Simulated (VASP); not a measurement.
# WC: single point with PBEsol

Crystal: WC.

```
CELL_PARAMETERS angstrom
2.88870 0.00000 0.00000
-1.44435 2.50169 0.00000
0.00000 0.00000 2.81982
ATOMIC_POSITIONS crystal
W 0.00000 0.00000 0.00000
C 0.66667 0.33333 0.50000
```

- Program: VASP 6.6.1
- Task: single point
- Functional: PBEsol
- Potentials or basis: VASP PAW PBE potentials, release 64 (W_sv, C)
- Cutoff: 520 eV
- k mesh: 18 × 18 × 16
- Occupations: fermi-dirac, width 0.08 eV
- Spin: no spin polarisation

| Property | Result |
| --- | --- |
| Pressure | 5.3 GPa |
| Band gap on the k mesh | zero (bands 9 and 10 overlap by 1.26 eV) |

Stress tensor (GPa, compression positive):
```
5.20 0.00 0.00
0.00 5.20 0.00
0.00 0.00 5.55
```

Levels at points of the mesh, in eV from the Fermi level:
| k point | band 7 | band 8 | band 9 | band 10 | band 11 | band 12 |
| --- | --- | --- | --- | --- | --- | --- |
| (0.00, 0.00, 0.00) | -3.41 | -3.41 | 0.11 | 3.30 | 3.30 | 5.75 |
| (0.50, 0.00, 0.00) | -3.71 | -3.68 | -0.45 | 2.38 | 4.64 | 5.02 |
| (0.00, 0.00, 0.50) | -2.06 | -2.06 | -0.63 | -0.63 | 3.76 | 4.57 |
| (0.50, 0.00, 0.50) | -4.42 | -4.23 | 0.32 | 4.55 | 5.46 | 6.82 |

Wall time 68 s on 1 thread of AMD EPYC 7R13 Processor (Zen 3), on a shared host, peak memory 0.2 GiB.

Caveat: the cell stands under pressure; the PAW data sets were made with another functional, which shifts forces and pressure a little; spin-orbit coupling is left out, which moves the levels of the heavy elements.
